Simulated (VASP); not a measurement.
# Si2Mo5 in VASP: a series of runs

Runs on Si2Mo5. Level: PBE. Tasks: single point.

All numbers are computed with VASP 6.6.1; they aren't measurements. Logs are shortened: lines on timing, memory, paths and dates and some standing lists are left out, and cuts for length are marked.

### Step 1. The cell of the first run

The typed cell holds 7 atoms: a = 4.883 Å, b = 4.885 Å, c = 4.971 Å, α = 90.00°, β = 90.00°, γ = 118.56°.

### Step 2. Single point, PBE

Input file INCAR:

```
SYSTEM = Si2Mo5
ALGO = Fast
EDIFF = 1E-7
ENCUT = 520
GGA = PE
ISIF = 2
ISMEAR = 0
LASPH = .TRUE.
LCHARG = .TRUE.
LELF = .TRUE.
LREAL = .FALSE.
LVHAR = .TRUE.
LWAVE = .FALSE.
NBANDS = 48
NELM = 100
PREC = Accurate
SIGMA = 0.2
```

Input file KPOINTS:

```
k-points
0
G
  6 6 4
  0 0 0
```

Input file POSCAR:

```
Si2Mo5
1.0
    2.4945646336     -4.1982641489      0.0002450530
    2.4957260482      4.1989525590      0.0001891349
   -0.0000859525     -0.0000380227      4.9712170930
Si Mo
2 5
Direct
   -0.0000224832      0.4999588907     -0.0001775223
    0.4999448455     -0.0000401989      0.0002153075
    0.9999950511      0.0000693155      0.7421416700
    0.9999901301     -0.0000448228      0.2578516427
    0.4999724433      0.4999490709     -0.0000401840
    0.3276842953      0.6723050575      0.4999716980
    0.6724357178      0.3278026871      0.5000373880
```

Potentials or basis: VASP PAW PBE potentials, release 64 (Si, Mo_sv).

On the command line:

```bash
cat potpaw_PBE.64/Si/POTCAR potpaw_PBE.64/Mo_sv/POTCAR > POTCAR
mpirun -np 1 vasp_std > vasp.out
```

OUTCAR:

```text
SYSTEM = Si2Mo5
   EDIFF = 1E-7
   ENCUT = 520
   GGA = PE
   ISIF = 2
   ISMEAR = 0
   LASPH = .TRUE.
   LREAL = .FALSE.
   NELM = 100
   PREC = Accurate

 ion  position               nearest neighbor table
   1  1.000  0.500  1.000-   5 2.44   5 2.44   2 2.50   2 2.50   3 2.76   3 2.76   4 2.76   4 2.76
                             7 2.86   6 2.86   7 2.86   6 2.86
   2  0.500  1.000  0.000-   5 2.44   5 2.44   1 2.50   1 2.50   4 2.76   4 2.76   3 2.76   3 2.76
                             6 2.86   7 2.86   7 2.86   6 2.86
   3  1.000  0.000  0.742-   4 2.41   4 2.56   1 2.76   2 2.76   1 2.76   2 2.76   5 2.80   5 2.81
                             7 3.00   6 3.00   6 3.13   6 3.13   7 3.13   7 3.13
   4  1.000  1.000  0.258-   3 2.41   3 2.56   2 2.76   2 2.76   1 2.76   1 2.76   5 2.81   5 2.81
                             6 3.00   7 3.00   6 3.12   7 3.13   7 3.13   6 3.13
   5  0.500  0.500  1.000-   1 2.44   1 2.44   2 2.44   2 2.44   3 2.80   4 2.81   3 2.81   4 2.81
                             7 2.88   6 2.88   6 2.88   7 2.88
   6  0.328  0.672  0.500-   7 2.81   7 2.82   2 2.86   1 2.86   1 2.86   2 2.86   5 2.88   5 2.88
                             7 2.89   4 3.00   3 3.00   4 3.12   3 3.13   3 3.13   4 3.13
   7  0.672  0.328  0.500-   6 2.81   6 2.82   1 2.86   2 2.86   1 2.86   2 2.86   5 2.88   5 2.88
                             6 2.89   3 3.00   4 3.00   4 3.13   3 3.13   3 3.13   4 3.13

  LATTYP: Found a triclinic cell.
 ALAT       =     4.8834695284
 B/A-ratio  =     1.7195186208
 C/A-ratio  =     1.0179682836
 COS(alpha) =     0.0000143101
 COS(beta)  =     0.0000479234
 COS(gamma) =     0.8596181596

  Lattice vectors:

 A1 = (  -2.4945646336,   4.1982641489,  -0.0002450530)
 A2 = (   0.0011614146,   8.3972167079,  -0.0000559181)
 A3 = (   0.0000859525,   0.0000380227,  -4.9712170930)

Analysis of symmetry for initial positions (statically):
=====================================================================
 Subroutine PRICEL returns:
 Original cell was already a primitive cell.

 Routine SETGRP: Setting up the symmetry group for a
 triclinic supercell.

 Subroutine GETGRP returns: Found  1 space group operations
 (whereof  1 operations were pure point group operations)
 out of a pool of  2 trial point group operations.

The static configuration has the point symmetry C_1 .

Analysis of symmetry for dynamics (positions and initial velocities):
=====================================================================
 Subroutine PRICEL returns:
 Original cell was already a primitive cell.

 Routine SETGRP: Setting up the symmetry group for a
 triclinic supercell.

 Subroutine GETGRP returns: Found  1 space group operations
 (whereof  1 operations were pure point group operations)
 out of a pool of  2 trial point group operations.

The dynamic configuration has the point symmetry C_1 .

 Subroutine INISYM returns: Found  1 space group operations
 (whereof  1 operations are pure point group operations),
 and found     1 'primitive' translations

----------------------------------------------------------------------------------------

                                     Primitive cell

  volume of cell :     104.1583

  direct lattice vectors                    reciprocal lattice vectors
     2.494564634 -4.198264149  0.000245053     0.200405560 -0.119114796  0.000002554
     2.495726048  4.198952559  0.000189135     0.200372704  0.119059364  0.000004375
    -0.000085953 -0.000038023  4.971217093    -0.000017502  0.000001342  0.201157982

  length of vectors
     4.883469528  4.884654659  4.971217094     0.233132415  0.233075852  0.201157983

  position of ions in fractional coordinates (direct lattice)
     0.999977517  0.499958891  0.999822478
     0.499944846  0.999959801  0.000215307
     0.999995051  0.000069315  0.742141670
     0.999990130  0.999955177  0.257851643
     0.499972443  0.499949071  0.999959816
     0.327684295  0.672305057  0.499971698
     0.672435718  0.327802687  0.500037388

  ion indices of the primitive-cell ions
   primitive index   ion index
                 1           1
                 2           2
                 3           3
                 4           4
                 5           5
                 6           6
                 7           7

----------------------------------------------------------------------------------------

 KPOINTS: k-points

Automatic generation of k-mesh.
 Grid dimensions read from file:
 generate k-points for:    6    6    4

 Generating k-lattice:

  Cartesian coordinates                     Fractional coordinates (reciprocal lattice)
     0.033400927 -0.019852466  0.000000426     0.166666667 -0.000000000  0.000000000
     0.033395451  0.019843227  0.000000729     0.000000000  0.166666667 -0.000000000
    -0.000004376  0.000000335  0.050289496     0.000000000  0.000000000  0.250000000

  Length of vectors
     0.038855403  0.038845975  0.050289496

  Shift w.r.t. Gamma in fractional coordinates (k-lattice)
     0.000000000  0.000000000  0.000000000

 Subroutine IBZKPT returns following result:
 ===========================================

 Found     76 irreducible k-points:

 Following reciprocal coordinates:
            Coordinates               Weight
  0.000000  0.000000  0.000000      1.000000
  0.166667 -0.000000 -0.000000      2.000000
  0.333333 -0.000000 -0.000000      2.000000
  0.500000  0.000000 -0.000000      1.000000
  0.000000  0.166667 -0.000000      2.000000
  0.166667  0.166667 -0.000000      2.000000
[... 16 lines left out ...]
  0.333333 -0.000000  0.250000      2.000000
  0.500000 -0.000000  0.250000      2.000000
 [... further k-points ...]
   k-points           NKPTS =     76   k-points in BZ     NKDIM =     76   number of bands    NBANDS=     48
   number of dos      NEDOS =    301   number of ions     NIONS =      7
   total plane-waves  NPLWV =  51840
   dimension x,y,z NGX =    36 NGY =   36 NGZ =   40
   dimension x,y,z NGXF=    72 NGYF=   72 NGZF=   80
   ions per type =               2   5
   NGX,Y,Z   is equivalent  to a cutoff of  12.26, 12.25, 13.38 a.u.
   NGXF,Y,Z  is equivalent  to a cutoff of  24.51, 24.50, 26.75 a.u.
 SYSTEM =  Si2Mo5
   PREC   = accura    normal or accurate (medium, high low for compatibility)
   ISTART =      0    job   : 0-new  1-cont  2-samecut
   ICHARG =      2    charge: 1-file 2-atom 10-const
   ISPIN  =      1    spin polarized calculation?
   LNONCOLLINEAR =      F non collinear calculations
   LSORBIT =      F    spin-orbit coupling
   LASPH  =      T    aspherical Exc in radial PAW
   ENCUT  =  520.0 eV  38.22 Ry    6.18 a.u.   9.08  9.08  9.24*2*pi/ulx,y,z
   NELM   =    100;   NELMIN=  2; NELMDL= -5     # of ELM steps
   EDIFF  = 0.1E-06   stopping-criterion for ELM
   LREAL  =      F    real-space projection
   EDIFFG = 0.1E-05   stopping-criterion for IOM
   NSW    =      0    number of steps for IOM
   IBRION =     -1    ionic relax: 0-MD 1-quasi-New 2-CG
   NFREE  =      0    steps in history (QN), initial steepest desc. (CG)
   ISIF   =      2    stress and relaxation
   ISYM   =      2    0-nonsym 1-usesym 2-fastsym
   POTIM  = 0.5000    time-step for ionic-motion
   TEBEG  =    0.0;   TEEND  =   0.0 temperature during run
   PSTRESS=    0.0 pullay stress
   NELECT =      78.0000    total number of electrons
   NUPDOWN=      -1.0000    fix difference up-down
   EMIN   =  10.00;   EMAX   =-10.00  energy-range for DOS
   EFERMI =   0.00;   METHOD = LEGACY
   ISMEAR =     0;   SIGMA  =   0.20  broadening in eV -4-tet -1-fermi 0-gaus
   EFERMI_NEDOS =   21; number of points for ismear=-14 and -15
   IALGO  =     68    algorithm
   IMIX   =      4    mixing-type and parameters
     AMIX     =   0.40;   BMIX     =  1.00
     AMIX_MAG =   1.60;   BMIX_MAG =  1.00
  volume/ion in A,a.u.               =      14.88       100.41
  Fermi-wavevector in a.u.,A,eV,Ry     =   1.486649  2.809359 30.070572  2.210125
  Thomas-Fermi vector in A             =   2.599909
   LORBIT       =      0    0 simple, 1 ext, 2 COOP (PROOUT), +10 PAW based schemes
   GGA     = PE    functional components
   LHFCALC =     F    Hartree Fock is set to
   AEXX    =    0.0000 exact exchange contribution
   IVDW    =     0    specifies the selected vdW correction
   LEPSILON=     F    determine dielectric tensor
   LRPA    =     F    only Hartree local field effects (RPA)
 non-spin polarized calculation
 RMM-DIIS sequential band-by-band and
 Gauss-broadening in eV      SIGMA  =   0.20
  energy-cutoff  :      520.00
  volume of cell :      104.16
 maximum number of plane-waves:      2822
   NGX = 19   NGY = 19   NGZ = 19

 number of electron      78.0000002 magnetization

 Free energy of the ion-electron system (eV)
  ---------------------------------------------------
  ext. energy  EPLUGINS =         0.00000000
  ---------------------------------------------------
  free energy    TOTEN  =       -66.28899132 eV

  energy without entropy =      -66.19061793  energy(sigma->0) =      -66.23980462

 E-fermi :  12.2038     XC(G=0): -12.9224

 val. band max:       12.2006914231   @ k =  -0.1667   0.1667  -0.0000
 cond. band min:      12.2069929755   @ k =  -0.0000  -0.0000   0.5000
 fundamental gap:      0.0063015524
 Fermi energy:        12.2037887046

 k-point     1 :       0.0000    0.0000    0.0000
  band No.  band energies     occupation
      1     -48.9903      2.00000
      2     -48.8023      2.00000
      3     -48.7042      2.00000
      4     -48.6504      2.00000
      5     -48.2864      2.00000
      6     -24.0302      2.00000
[... 40 lines left out ...]
     47      15.2762      0.00000
     48      15.4271      0.00000

 k-point     2 :       0.1667   -0.0000   -0.0000
  band No.  band energies     occupation
      1     -48.9868      2.00000
      2     -48.7982      2.00000
      3     -48.7110      2.00000
      4     -48.6504      2.00000
      5     -48.2875      2.00000
      6     -24.0416      2.00000
[... 1114 lines left out ...]
 k-point    24 :       0.5000   -0.0000    0.2500
  band No.  band energies     occupation
      1     -48.9353      2.00000
      2     -48.7731      2.00000
      3     -48.7425      2.00000
      4     -48.6937      2.00000
      5     -48.2930      2.00000
      6     -23.8086      2.00000
[... 40 lines left out ...]
     47      14.8022      0.00000
     48      14.8765      0.00000

 [... further k-points ...]

------------------------ aborting loop because EDIFF is reached ----------------------------------------

  FORCE on cell =-STRESS in cart. coord.  units (eV):
  Direction    XX          YY          ZZ          XY          YZ          ZX
  --------------------------------------------------------------------------------------
  -------------------------------------------------------------------------------------
  Total        0.1688399      0.1554508      0.2746094     -0.0200538      0.0011828     -0.0041626
  in kB        2.5971185      2.3911647      4.2240789     -0.3084699      0.0181935     -0.0640302
  external PRESSURE =       3.0707874 kB  Pullay stress =       0.0000000 kB

 VOLUME and BASIS-vectors are now :
 -----------------------------------------------------------------------------
  energy-cutoff  :      520.00
  volume of cell :      104.16
      direct lattice vectors                 reciprocal lattice vectors
     2.494564634 -4.198264149  0.000245053     0.200405560 -0.119114796  0.000002554
     2.495726048  4.198952559  0.000189135     0.200372704  0.119059364  0.000004375
    -0.000085953 -0.000038023  4.971217093    -0.000017502  0.000001342  0.201157982

 POSITION                                       TOTAL-FORCE (eV/Angst)
 -----------------------------------------------------------------------------------
      3.74218     -2.09890      4.97067         0.000586      0.001420      0.002936
      3.74277      2.09988      0.00138         0.000459     -0.002137     -0.003034
      2.49466     -4.19798      3.68959        -0.002201     -0.002851      0.014445
      4.99013      0.00053      1.28227         0.000941      0.001443     -0.014954
      2.49486      0.00021      4.97123         0.005091      0.001951      0.001674
      2.49528      1.44725      2.48568         0.000552     -0.022060      0.000508
      2.49550     -1.44665      2.48602        -0.005428      0.022234     -0.001575
 -----------------------------------------------------------------------------------
    total drift:                                0.000011      0.000002      0.000003

  FREE ENERGIE OF THE ION-ELECTRON SYSTEM (eV)
  ---------------------------------------------------
  free  energy   TOTEN  =       -66.2889913181 eV

  energy  without entropy=      -66.1906179308  energy(sigma->0) =      -66.23980462
```

It took 4 min on 1 thread of AMD EPYC 9R45 (Zen 5), shared host; peak memory 0.38 GiB.

What came out:

| Quantity | Value |
| --- | --- |
| Free energy | -66.2890 eV |
| Pressure | 0.3 GPa |
| Largest force | 0.023 eV/Å |
| Band gap on the k mesh | zero (bands 39 and 40 overlap by 0.96 eV) |

Forces on the atoms (eV/Å):
```
Si   0.001  0.001  0.003
Si   0.000 -0.002 -0.003
Mo  -0.002 -0.003  0.014
Mo   0.001  0.001 -0.015
Mo   0.005  0.002  0.002
Mo   0.001 -0.022  0.001
Mo  -0.005  0.022 -0.002
```

### Step 3. Single point, PBE (13.98 Å³/atom)

This run uses another cell than the first one, of 13.98 Å³/atom.

Input file INCAR:

```
SYSTEM = Si2Mo5
  PREC = Accurate
  ENCUT = 520
  EDIFF = 1E-6
  ISMEAR = 0
  SIGMA = 0.1
  LREAL = .FALSE.
  LASPH = .TRUE.
  NELM = 100
  ALGO = Fast
  ISIF = 2
  LWAVE = .FALSE.
  LCHARG = .FALSE.
  GGA = PE
  NBANDS = 48
```

Input file KPOINTS:

```
Automatic mesh
0
G
  8 8 6
  0 0 0
```

Input file POSCAR:

```
Si2Mo5
1.0
    2.4436966938     -4.1238543989      0.0000000000
    2.4436966938      4.1238543989      0.0000000000
    0.0000000000      0.0000000000      4.8542501542
Si Mo
2 5
Direct
    0.0000000000      0.5000000000      0.0000000000
    0.5000000000      0.0000000000      0.0000000000
    0.0000000000      0.0000000000      0.7430270278
    0.0000000000      0.0000000000      0.2569729722
    0.5000000000      0.5000000000      0.0000000000
    0.3279757557      0.6720242443      0.5000000000
    0.6720242443      0.3279757557      0.5000000000
```

Potentials or basis: VASP PAW PBE potentials, release 64 (Si, Mo_sv).

On the command line:

```bash
cat potpaw_PBE.64/Si/POTCAR potpaw_PBE.64/Mo_sv/POTCAR > POTCAR
mpirun -np 1 vasp_std > vasp.out
```

It took 3.3 min on 1 thread of AMD EPYC 9R45 (Zen 5), shared host; peak memory 0.37 GiB.

Results (log left out):

```yaml
Free_energy: -65.9270 eV
Pressure: 17.2 GPa
Largest_force: 0.037 eV/Å
Band_gap_on_the_k_mesh: zero (bands 39 and 40 overlap by 1.23 eV)
```

Forces in eV/Å, atoms in the order of the input:
```
Si   0.000  0.000  0.000
Si   0.000  0.000  0.000
Mo   0.000  0.000  0.037
Mo   0.000  0.000 -0.037
Mo   0.000  0.000  0.000
Mo   0.000  0.003  0.000
Mo   0.000 -0.003  0.000
```

Stress tensor (GPa, compression positive):
```
17.16  0.00  0.00
 0.00 17.16  0.00
 0.00  0.00 17.41
```

Levels at points of the mesh, in eV from the Fermi level:
| k point | band 37 | band 38 | band 39 | band 40 | band 41 | band 42 |
| --- | --- | --- | --- | --- | --- | --- |
| (0.00, 0.00, 0.00) | -0.92 | -0.85 | 0.23 | 0.28 | 0.43 | 1.39 |
| (0.50, 0.00, 0.00) | -0.67 | -0.43 | 0.52 | 0.62 | 1.20 | 1.63 |
| (0.50, 0.50, 0.00) | -1.26 | -0.95 | -0.82 | -0.49 | 0.05 | 0.68 |
| (0.00, 0.00, 0.50) | -0.83 | -0.74 | -0.30 | -0.14 | -0.09 | -0.01 |
| (0.50, 0.00, 0.50) | -0.87 | -0.87 | -0.03 | 0.28 | 0.46 | 0.96 |
| (0.50, 0.50, 0.50) | -1.30 | -1.18 | -0.66 | -0.25 | 0.51 | 0.52 |

Caveat: the cell stands under pressure.

### Step 4. Single point, PBE

Input file INCAR:

```
ALGO = Normal ; EDIFF = 1E-6
ENCUT = 500 ; GGA = PE
GGA_COMPAT = False ; ISIF = 2
ISMEAR = 0 ; LASPH = True
LCHARG = False ; LREAL = False
LWAVE = False ; NBANDS = 48
NELM = 120 ; PREC = Accurate
SIGMA = 0.1
```

Input file KPOINTS:

```
k-points
0
Gamma
  4 4 4
```

Input file POSCAR:

```
Si2Mo5
1.0
    2.5042953722     -4.2223276132      0.0000000000
    2.5042953722      4.2223276132      0.0000000000
    0.0000000000      0.0000000000      4.9213686941
Si Mo
2 5
Direct
    0.0000000000      0.5000000000      0.0000000000
    0.5000000000      0.0000000000      0.0000000000
    0.0000000000      0.0000000000      0.7443738035
    0.0000000000      0.0000000000      0.2556261965
    0.5000000000      0.5000000000      0.0000000000
    0.3277718137      0.6722281863      0.5000000000
    0.6722281863      0.3277718137      0.5000000000
```

On the command line:

```bash
cat potpaw_PBE.64/Si/POTCAR potpaw_PBE.64/Mo_sv/POTCAR > POTCAR
mpirun -np 1 vasp_std > vasp.out
```

Run time: 1.7 min. Hardware: 1 thread of Intel Xeon 8481C, shared host; peak memory 0.24 GiB.

Results (log left out):

* Free energy: -66.2194 eV
* Pressure: 0.6 GPa
* Largest force: 0.050 eV/Å
* Band gap on the k mesh: zero (bands 39 and 40 overlap by 1.11 eV)

Forces in eV/Å, atoms in the order of the input:
```
Si   0.000  0.000  0.000
Si   0.000  0.000  0.000
Mo   0.000  0.000 -0.038
Mo   0.000  0.000  0.038
Mo   0.000  0.000  0.000
Mo   0.000 -0.050  0.000
Mo   0.000  0.050  0.000
```

Stress tensor (GPa, compression positive):
```
-0.57  0.00  0.00
 0.00 -1.11  0.00
 0.00  0.00  3.49
```

Levels at points of the mesh, in eV from the Fermi level:
```csv
k point,band 35,band 36,band 37,band 38,band 39,band 40,band 41,band 42,band 43,band 44
"(0.00, 0.00, 0.00)",-1.97,-1.86,-0.88,-0.83,0.28,0.31,0.38,1.32,1.61,1.74
"(0.50, 0.00, 0.00)",-2.17,-1.23,-0.68,-0.39,0.46,0.57,1.15,1.45,1.46,1.50
"(0.50, 0.50, 0.00)",-1.27,-1.21,-1.14,-0.91,-0.75,-0.43,0.10,0.66,1.25,1.80
"(0.00, 0.00, 0.50)",-1.45,-1.25,-0.71,-0.69,-0.28,-0.15,-0.10,-0.07,-0.02,0.91
"(0.50, 0.00, 0.50)",-1.75,-1.32,-0.84,-0.83,-0.02,0.22,0.45,0.89,1.43,1.62
"(0.50, 0.50, 0.50)",-1.64,-1.25,-1.19,-1.09,-0.65,-0.23,0.37,0.42,0.89,1.42
```

Caveat: the k points lie up to 0.36 Å⁻¹ apart, too coarse for converged energies and pressures of a metal.

### Step 5. The runs side by side

| cell | k mesh | cutoff (eV) | smearing | gap on the mesh (eV) | pressure (GPa) | largest force (eV/Å) |
| --- | --- | --- | --- | --- | --- | --- |
| a = 4.883, b = 4.885, c = 4.971 Å, angles 90.0, 90.0, 118.6°, 7 atoms, atomic positions A | 6 × 6 × 4 | 520 | gaussian 0.2 eV | none | 0.3 | 0.02 |
| a = 4.794, b = 4.794, c = 4.854 Å, angles 90.0, 90.0, 118.7°, 7 atoms, atomic positions B | 8 × 8 × 6 | 520 | gaussian 0.1 eV | none | 17.2 | 0.04 |
| a = 4.909, b = 4.909, c = 4.921 Å, angles 90.0, 90.0, 118.7°, 7 atoms, atomic positions C | 4 × 4 × 4 | 500 | gaussian 0.1 eV | none | 0.6 | 0.05 |

Alike in all rows: task single point; level PBE; potentials or basis VASP PAW PBE potentials, release 64 (Si, Mo_sv); no spin polarisation.

Caveats: some runs use coarse meshes; the cell stands under pressure (at least some runs).

Absolute energies hang on the potentials; compare differences alone.

The gap in the log of VASP goes by the Fermi energy; the results here count the filled bands.